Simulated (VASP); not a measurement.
SrCl2: single point with PBE

SrCl2:

```
CELL_PARAMETERS angstrom
4.40725 0.00000 0.00000
-2.20362 3.81679 0.00000
0.00000 0.00000 5.59607
ATOMIC_POSITIONS crystal
Sr 0.00000 0.00000 0.00000
Cl 0.33333 0.66667 0.24870
Cl 0.66667 0.33333 0.75130
```

```json
{
  "Program": "VASP 6.6.1",
  "Task": "single point",
  "Functional": "PBE",
  "Potentials or basis": "VASP PAW PBE potentials, release 64 (Sr_sv, Cl)",
  "Cutoff": "500 eV",
  "k mesh": "6 × 6 × 4",
  "Occupations": "fermi-dirac, width 0.5 eV",
  "Spin": "no spin polarisation"
}
```

```yaml
Pressure: 1.3 GPa
Largest_force: 0.028 eV/Å
Band_gap_on_the_k_mesh: 5.16 eV
```

Forces on the atoms (eV/Å):
```
Sr   0.000  0.000  0.000
Cl   0.000  0.000  0.028
Cl   0.000  0.000 -0.028
```

Levels at points of the mesh, in eV from the valence-band top:
| k point | band 9 | band 10 | band 11 | band 12 | band 13 | band 14 | band 15 | band 16 |
| --- | --- | --- | --- | --- | --- | --- | --- | --- |
| (0.00, 0.00, 0.00) | -1.45 | -0.45 | -0.45 | 0.00 | 5.16 | 6.69 | 6.69 | 7.42 |
| (0.50, 0.00, 0.00) | -0.97 | -0.96 | -0.94 | -0.80 | 5.47 | 7.00 | 8.10 | 8.16 |
| (0.00, 0.00, 0.50) | -1.30 | -0.94 | -0.63 | -0.63 | 6.44 | 6.44 | 6.63 | 7.24 |
| (0.50, 0.00, 0.50) | -1.23 | -0.76 | -0.57 | -0.29 | 6.14 | 7.54 | 7.83 | 8.04 |

Wall time 60 s on 1 thread of Intel Xeon 8259CL, with other jobs on the host, peak memory 0.21 GiB.

Caveat: so wide a smearing shifts energies and pressures. A k mesh can miss the band edges.
